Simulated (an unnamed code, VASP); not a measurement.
# Be2ZnO3 in VASP and in the unnamed code

```
Be Zn O
1.0
     3.83296    0.00000    0.00000
    -1.91648    3.31944    0.00000
     0.00000    0.00000    5.46068
Be Zn O
2 1 3
Direct
  0.66667 0.33333 0.26097
  0.66667 0.33333 0.73903
  0.33333 0.66667 0.50000
  0.00000 0.00000 0.64223
  0.00000 0.00000 0.35777
  0.66667 0.33333 0.00000
```

Alike in both runs: functional PBE; k mesh 4 × 4 × 2; occupations gaussian, width 0.15 eV; no spin polarisation.

The unnamed code relaxed the structure, and its values are those at the end. VASP's run is a single point on that final structure, the one shown.

```csv
,VASP,unnamed code
version,VASP 6.6.1,unnamed code
potentials or method,"VASP PAW PBE potentials, release 64 (Be, Zn, O_h)","scalar-relativistic, plane waves, PAW"
plane-wave cutoff (eV),1340,420
valence electrons in the cell,34,34
```

|  | VASP | unnamed code | unnamed code less VASP |
| --- | --- | --- | --- |
| gap on the k mesh at the Fermi level (eV) | 0.64 | 0.64 | 0.000 |
| least direct gap on the mesh (eV) | 1.27 | 1.27 | +0.004 |
| pressure (GPa) | -0.1 | 0.0 | +0.10 |
| rms of the force components (eV/Å) | 0.007 | 0.019 | +0.0113 |

The k mesh is coarse, so the values compare programs but aren't converged.

Time and hardware:

- unnamed code: 13 s of wall time on 1 thread of an Intel Xeon Platinum 8488C (Sapphire Rapids), started by `dft run input.yaml --threads 1 --pin off --max-ram 2560MiB --backend cpu --events-out ev --progress --plain --runs-dir out`.

Each run was timed once on a host shared with other jobs, which can slow it. The unnamed code's time covers its whole relaxation, of 9 steps. The unnamed code was a development build.
